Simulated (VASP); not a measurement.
# Li3Hf3Pb (P6mm) in VASP: a series of runs

The runs below take Li3Hf3Pb through relaxation of cell and atoms, relaxation of shape and atoms at fixed volume, with PBE.

All numbers are computed with VASP 6.6.1; they aren't measurements. Logs are shortened: lines on timing, memory, paths and dates and some standing lists are left out, and cuts for length are marked.

## Step 1: The cell of the first run

Symmetry: P6mm, No. 183, hexagonal system. The conventional cell has a = 5.079 Å, b = 5.079 Å, c = 6.101 Å, α = 90.00°, β = 90.00°, γ = 120.00°. Li (site symmetry 2mm) has 4 Li at 2.54 Å and 2 Pb at 2.88 Å and 6 Hf at 3.08 to 3.46 Å within 3.5 Å. Within 3.9 Å of Hf (site symmetry 3m) lie 6 Hf at 2.93 to 3.18 Å and 6 Li at 3.31 to 3.46 Å and 3 Pb at 3.42 Å. Within 3.9 Å of Hf (site symmetry 6mm) lie 2 Pb at 2.99 to 3.12 Å and 6 Li at 3.08 Å and 6 Hf at 3.18 Å. Within 3.8 Å of Pb (site symmetry 6mm) lie 6 Li at 2.88 Å and 8 Hf at 2.99 to 3.42 Å.

## Step 2: Relaxation of cell and atoms, PBE

INCAR

```
SYSTEM = Li3Hf3Pb
PREC     = Accurate       ! precision mode
ENCUT    = 600            ! plane-wave cutoff, eV
EDIFF    = 1E-6           ! SCF threshold, eV
ISMEAR   = 0              ! smearing method
SIGMA    = 0.1            ! smearing width, eV
LREAL    = .FALSE.        ! projectors in reciprocal space
LASPH    = .TRUE.         ! aspherical terms in the spheres
NELM     = 80             ! most SCF steps
ALGO     = Fast           ! electronic algorithm
ISIF     = 3              ! what is computed and relaxed
LWAVE    = .FALSE.        ! write WAVECAR
LCHARG   = .FALSE.        ! write CHGCAR
GGA      = PE             ! functional
IBRION   = 2              ! ionic algorithm
NSW      = 80             ! ionic steps
EDIFFG   = -0.001         ! ionic threshold
```

KPOINTS

```
Automatic mesh
0
G
  6 6 6
  0 0 0
```

POSCAR

```
Li3Hf3Pb
1.0
    5.0793532316      0.0000000000      0.0000000000
   -2.5396766158      4.3988489333      0.0000000000
    0.0000000000      0.0000000000      6.1012839788
Li Hf Pb
3 3 1
Direct
    0.5000000000      0.0000000000      0.8924877345
    0.0000000000      0.5000000000      0.8924877345
    0.5000000000      0.5000000000      0.8924877345
    0.3333333333      0.6666666667      0.4062229857
    0.6666666667      0.3333333333      0.4062229857
    0.0000000000      0.0000000000      0.6059292717
    0.0000000000      0.0000000000      0.1165229035
```

Potentials or basis: VASP PAW PBE potentials, release 64 (Li_sv, Hf_pv, Pb_d).

Command:

```sh
cat potpaw_PBE.64/Li_sv/POTCAR potpaw_PBE.64/Hf_pv/POTCAR potpaw_PBE.64/Pb_d/POTCAR > POTCAR
mpirun -np 1 vasp_std > vasp.out
```

OUTCAR:

```text
SYSTEM = Li3Hf3Pb
   PREC = Accurate
   ENCUT = 600
   EDIFF = 1E-6
   ISMEAR = 0
   LREAL = .FALSE.
   LASPH = .TRUE.
   NELM = 80
   ISIF = 3
   GGA = PE
   IBRION = 2
   NSW = 80
   EDIFFG = -0.001

 ion  position               nearest neighbor table
   1  0.500  0.000  0.892-   2 2.54   3 2.54   3 2.54   2 2.54   7 2.88   7 2.88   6 3.08   6 3.08

   2  0.000  0.500  0.892-   1 2.54   1 2.54   3 2.54   3 2.54   7 2.88   7 2.88   6 3.08   6 3.08

   3  0.500  0.500  0.892-   1 2.54   1 2.54   2 2.54   2 2.54   7 2.88   7 2.88   6 3.08   6 3.08

   4  0.333  0.667  0.406-   5 2.93   5 2.93   5 2.93   6 3.18   6 3.18   6 3.18   7 3.42   7 3.42
                             7 3.42
   5  0.667  0.333  0.406-   4 2.93   4 2.93   4 2.93   6 3.18   6 3.18   6 3.18   7 3.42   7 3.42
                             7 3.42
   6  0.000  0.000  0.606-   7 2.99   3 3.08   2 3.08   2 3.08   3 3.08   1 3.08   1 3.08   7 3.12
                             4 3.18   5 3.18   4 3.18   5 3.18   4 3.18   5 3.18
   7  0.000  0.000  0.117-   2 2.88   3 2.88   2 2.88   3 2.88   1 2.88   1 2.88   6 2.99   6 3.12
                             5 3.42   4 3.42   4 3.42   5 3.42   4 3.42   5 3.42

  LATTYP: Found a hexagonal cell.
 ALAT       =     5.0793532316
 C/A-ratio  =     1.2011930851

  Lattice vectors:

 A1 = (   5.0793532316,   0.0000000000,   0.0000000000)
 A2 = (  -2.5396766158,   4.3988489333,   0.0000000000)
 A3 = (   0.0000000000,   0.0000000000,   6.1012839788)

Analysis of symmetry for initial positions (statically):
=====================================================================
 Subroutine PRICEL returns:
 Original cell was already a primitive cell.

 Routine SETGRP: Setting up the symmetry group for a
 hexagonal supercell.

 Subroutine GETGRP returns: Found 12 space group operations
 (whereof 12 operations were pure point group operations)
 out of a pool of 24 trial point group operations.

The static configuration has the point symmetry C_6v.

Analysis of symmetry for dynamics (positions and initial velocities):
=====================================================================
 Subroutine PRICEL returns:
 Original cell was already a primitive cell.

 Routine SETGRP: Setting up the symmetry group for a
 hexagonal supercell.

 Subroutine GETGRP returns: Found 12 space group operations
 (whereof 12 operations were pure point group operations)
 out of a pool of 24 trial point group operations.

The dynamic configuration has the point symmetry C_6v.

 Subroutine INISYM returns: Found 12 space group operations
 (whereof 12 operations are pure point group operations),
 and found     1 'primitive' translations

----------------------------------------------------------------------------------------

                                     Primitive cell

  volume of cell :     136.3229

  direct lattice vectors                    reciprocal lattice vectors
     5.079353232  0.000000000  0.000000000     0.196875459  0.113666099  0.000000000
    -2.539676616  4.398848933  0.000000000     0.000000000  0.227332199  0.000000000
     0.000000000  0.000000000  6.101283979     0.000000000  0.000000000  0.163899927

  length of vectors
     5.079353232  5.079353232  6.101283979     0.227332199  0.227332199  0.163899927

  position of ions in fractional coordinates (direct lattice)
     0.500000000  0.000000000  0.892487735
     0.000000000  0.500000000  0.892487735
     0.500000000  0.500000000  0.892487735
     0.333333333  0.666666667  0.406222986
     0.666666667  0.333333333  0.406222986
     0.000000000  0.000000000  0.605929272
     0.000000000  0.000000000  0.116522903

  ion indices of the primitive-cell ions
   primitive index   ion index
                 1           1
                 2           2
                 3           3
                 4           4
                 5           5
                 6           6
                 7           7

----------------------------------------------------------------------------------------

 KPOINTS: Automatic mesh

Automatic generation of k-mesh.
 Grid dimensions read from file:
 generate k-points for:    6    6    6

 Generating k-lattice:

  Cartesian coordinates                     Fractional coordinates (reciprocal lattice)
     0.032812577  0.018944350  0.000000000     0.166666667  0.000000000  0.000000000
     0.000000000  0.037888700  0.000000000     0.000000000  0.166666667  0.000000000
     0.000000000  0.000000000  0.027316655     0.000000000  0.000000000  0.166666667

  Length of vectors
     0.037888700  0.037888700  0.027316655

  Shift w.r.t. Gamma in fractional coordinates (k-lattice)
     0.000000000  0.000000000  0.000000000

 Subroutine IBZKPT returns following result:
 ===========================================

 Found     28 irreducible k-points:

 Following reciprocal coordinates:
            Coordinates               Weight
  0.000000  0.000000  0.000000      1.000000
  0.166667  0.000000  0.000000      6.000000
  0.333333  0.000000  0.000000      6.000000
  0.500000  0.000000  0.000000      3.000000
  0.166667  0.166667  0.000000      6.000000
  0.333333  0.166667  0.000000     12.000000
[... 16 lines left out ...]
  0.166667  0.000000  0.500000      6.000000
  0.333333  0.000000  0.500000      6.000000
 [... further k-points ...]
   k-points           NKPTS =     28   k-points in BZ     NKDIM =     28   number of bands    NBANDS=     31
   number of dos      NEDOS =    301   number of ions     NIONS =      7
   total plane-waves  NPLWV =  88200
   dimension x,y,z NGX =    42 NGY =   42 NGZ =   50
   dimension x,y,z NGXF=    84 NGYF=   84 NGZF=  100
   ions per type =               3   3   1
   NGX,Y,Z   is equivalent  to a cutoff of  13.75, 13.75, 13.62 a.u.
   NGXF,Y,Z  is equivalent  to a cutoff of  27.49, 27.49, 27.25 a.u.
 SYSTEM =  Li3Hf3Pb
   PREC   = accura    normal or accurate (medium, high low for compatibility)
   ISTART =      0    job   : 0-new  1-cont  2-samecut
   ICHARG =      2    charge: 1-file 2-atom 10-const
   ISPIN  =      1    spin polarized calculation?
   LNONCOLLINEAR =      F non collinear calculations
   LSORBIT =      F    spin-orbit coupling
   LASPH  =      T    aspherical Exc in radial PAW
   ENCUT  =  600.0 eV  44.10 Ry    6.64 a.u.  10.14 10.14 12.19*2*pi/ulx,y,z
   NELM   =     80;   NELMIN=  2; NELMDL= -5     # of ELM steps
   EDIFF  = 0.1E-05   stopping-criterion for ELM
   LREAL  =      F    real-space projection
   EDIFFG = -.1E-02   stopping-criterion for IOM
   NSW    =     80    number of steps for IOM
   IBRION =      2    ionic relax: 0-MD 1-quasi-New 2-CG
   NFREE  =      1    steps in history (QN), initial steepest desc. (CG)
   ISIF   =      3    stress and relaxation
   ISYM   =      2    0-nonsym 1-usesym 2-fastsym
   POTIM  = 0.5000    time-step for ionic-motion
   TEBEG  =    0.0;   TEEND  =   0.0 temperature during run
   PSTRESS=    0.0 pullay stress
   NELECT =      53.0000    total number of electrons
   NUPDOWN=      -1.0000    fix difference up-down
   EMIN   =  10.00;   EMAX   =-10.00  energy-range for DOS
   EFERMI =   0.00;   METHOD = LEGACY
   ISMEAR =     0;   SIGMA  =   0.10  broadening in eV -4-tet -1-fermi 0-gaus
   EFERMI_NEDOS =   21; number of points for ismear=-14 and -15
   IALGO  =     68    algorithm
   IMIX   =      4    mixing-type and parameters
     AMIX     =   0.40;   BMIX     =  1.00
     AMIX_MAG =   1.60;   BMIX_MAG =  1.00
  volume/ion in A,a.u.               =      19.47       131.42
  Fermi-wavevector in a.u.,A,eV,Ry     =   1.194842  2.257924 19.424329  1.427648
  Thomas-Fermi vector in A             =   2.330822
   LORBIT       =      0    0 simple, 1 ext, 2 COOP (PROOUT), +10 PAW based schemes
   GGA     = PE    functional components
   LHFCALC =     F    Hartree Fock is set to
   AEXX    =    0.0000 exact exchange contribution
   IVDW    =     0    specifies the selected vdW correction
   LEPSILON=     F    determine dielectric tensor
   LRPA    =     F    only Hartree local field effects (RPA)
 conjugate gradient relaxation of ions
 non-spin polarized calculation
 RMM-DIIS sequential band-by-band and
 Gauss-broadening in eV      SIGMA  =   0.10
  energy-cutoff  :      600.00
  volume of cell :      136.32
 maximum number of plane-waves:      4578
 NGX is ok and might be reduce to    42

--------------------------------------- Ionic step        1  -------------------------------------------

 number of electron      53.0000002 magnetization

 Free energy of the ion-electron system (eV)
  ---------------------------------------------------
  ext. energy  EPLUGINS =         0.00000000
  ---------------------------------------------------
  free energy    TOTEN  =       -38.27222426 eV

  energy without entropy =      -38.24349032  energy(sigma->0) =      -38.25785729

------------------------ aborting loop because EDIFF is reached ----------------------------------------

  FORCE on cell =-STRESS in cart. coord.  units (eV):
  Direction    XX          YY          ZZ          XY          YZ          ZX
  --------------------------------------------------------------------------------------
  -------------------------------------------------------------------------------------
  Total       -0.1872555     -0.1872555     -0.0996993      0.0000000      0.0000000      0.0000000
  in kB       -2.2007788     -2.2007788     -1.1717474      0.0000000      0.0000000      0.0000000
  external PRESSURE =      -1.8577683 kB  Pullay stress =       0.0000000 kB
[... 104 lines left out ...]
  FREE ENERGIE OF THE ION-ELECTRON SYSTEM (eV)
  ---------------------------------------------------
  free  energy   TOTEN  =       -38.2725595644 eV

  energy  without entropy=      -38.2438813731  energy(sigma->0) =      -38.25822047

[... ionic steps 4 to 16 ...]

--------------------------------------- Ionic step       17  -------------------------------------------

 number of electron      53.0000000 magnetization

------------------------ aborting loop because EDIFF is reached ----------------------------------------
[... 77 lines left out ...]
--------------------------------------- Ionic step       19  -------------------------------------------

 number of electron      53.0000000 magnetization

 Free energy of the ion-electron system (eV)
  ---------------------------------------------------
  ext. energy  EPLUGINS =         0.00000000
  ---------------------------------------------------
  free energy    TOTEN  =       -38.27256595 eV

  energy without entropy =      -38.24395930  energy(sigma->0) =      -38.25826263

 E-fermi :   4.6362     XC(G=0): -10.1862

 val. band max:        4.6244029847   @ k =   0.1667   0.1667   0.3333
 cond. band min:       4.6376106977   @ k =   0.3333   0.3333   0.3333
 fundamental gap:      0.0132077130
 Fermi energy:         4.6361893392

 k-point     1 :       0.0000    0.0000    0.0000
  band No.  band energies     occupation
      1     -41.5167      2.00000
      2     -41.4498      2.00000
      3     -41.4498      2.00000
      4     -26.1040      2.00000
      5     -26.0882      2.00000
      6     -26.0882      2.00000
[... 805 lines left out ...]
     30       6.0164      0.00000
     31       6.3073      0.00000

 [... further k-points ...]

------------------------ aborting loop because EDIFF is reached ----------------------------------------

  FORCE on cell =-STRESS in cart. coord.  units (eV):
  Direction    XX          YY          ZZ          XY          YZ          ZX
  --------------------------------------------------------------------------------------
  -------------------------------------------------------------------------------------
  Total        0.0009358      0.0009358     -0.0000735      0.0000000      0.0000000      0.0000000
  in kB        0.0110363      0.0110363     -0.0008671      0.0000000      0.0000000      0.0000000
  external PRESSURE =       0.0070685 kB  Pullay stress =       0.0000000 kB
[... 22 lines left out ...]
  FREE ENERGIE OF THE ION-ELECTRON SYSTEM (eV)
  ---------------------------------------------------
  free  energy   TOTEN  =       -38.2725659459 eV

  energy  without entropy=      -38.2439593041  energy(sigma->0) =      -38.25826263

 reached required accuracy - stopping structural energy minimisation
```

It took 14 min on 1 thread of AMD EPYC 9R45 (Zen 5), shared host; peak memory 0.37 GiB.

Results:

```yaml
Free_energy: -38.2726 eV
Relaxed_volume: 19.41 Å³/atom
Relaxed_cell: a = 5.073 Å, b = 5.073 Å, c = 6.096 Å, α = 90.00°, β = 90.00°, γ = 120.00°
Space_group_after_relaxing_to_0.1_Å: P6mm (No. 183)
Energy_gained_by_relaxing: 0.0 meV/atom
Ionic_steps: 19
Pressure_after_relaxing: 0.0 GPa
Band_gap_on_the_k_mesh: zero (an odd number of electrons rules out a gap without spin polarisation)
```

The path:
```csv
step,energy change (eV),largest force (eV/Å),pressure (GPa),volume (Å³)
1,0.0000,0.0247,-0.19,136.32
2,-0.0003,0.0097,0.00,135.88
3,-0.0003,0.0082,-0.01,135.89
4,-0.0003,0.0026,-0.01,135.88
5,-0.0003,0.0033,-0.01,135.87
6,-0.0003,0.0065,0.00,135.85
7,-0.0003,0.0046,0.01,135.86
8,-0.0003,0.0061,0.00,135.85
9,-0.0003,0.0019,0.02,135.86
10,-0.0003,0.0073,-0.01,135.87
11,-0.0003,0.0025,-0.02,135.86
12,-0.0003,0.0025,0.00,135.86
13,-0.0003,0.0016,0.00,135.86
14,-0.0003,0.0034,-0.01,135.86
15,-0.0003,0.0022,0.00,135.86
16,-0.0003,0.0032,0.00,135.86
17,-0.0003,0.0024,0.00,135.86
18,-0.0003,0.0024,0.00,135.86
19,-0.0003,0.0008,0.00,135.86
```

Final structure:
```
Li Hf Pb
1.0
     5.07276    0.00000    0.00000
    -2.53638    4.39314    0.00000
     0.00000    0.00000    6.09626
Li Hf Pb
3 3 1
Direct
  0.50000 0.00000 0.89252
  0.00000 0.50000 0.89252
  0.50000 0.50000 0.89252
  0.33333 0.66667 0.40616
  0.66667 0.33333 0.40616
  0.00000 0.00000 0.60588
  0.00000 0.00000 0.11659
```

Caveat: the cutoff is under 1.25 times the usual one of these potentials, so pressure, stress and relaxed cells hold a basis-set (Pulay) error; spin-orbit coupling is left out, which moves the levels of the heavy elements.

(Part 1 of 2 ends here.)
